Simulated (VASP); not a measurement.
A run of VASP 6.6.1 is set up as follows.

INCAR

```
PREC = Accurate ; ENCUT = 500
EDIFF = 1E-6 ; ISMEAR = 1
SIGMA = 0.1 ; LREAL = False
LASPH = True ; NELM = 120
ALGO = Normal ; ISIF = 2
LWAVE = False ; LCHARG = False
GGA = CA ; NBANDS = 13
GGA_COMPAT = False
```

Contents of KPOINTS:

```
Automatic mesh
0
Gamma
  11 11 11
```

The input POSCAR:

```
Mo
1.0
   -1.5549162793      1.5549162793      1.5549162793
    1.5549162793     -1.5549162793      1.5549162793
    1.5549162793      1.5549162793     -1.5549162793
Mo
1
Direct
    0.0000000000      0.0000000000      0.0000000000
```

Potentials or basis: VASP PAW LDA potentials, release 64 (Mo_sv).

Command:

```sh
$ cat potpaw_LDA.64/Mo_sv/POTCAR > POTCAR
$ mpirun -np 1 vasp_std > vasp.out
```

Problem. Estimate the band gap on the k mesh.

Solution. Zero (bands 7 and 8 overlap by 5.14 eV).

Problem. Predict the pressure.

Solution. 1.2 GPa.

Run time: the LDA single point behind this took 9.8 s on one MPI rank of Intel Xeon 8481C. The host was shared with other jobs, which can slow a run.
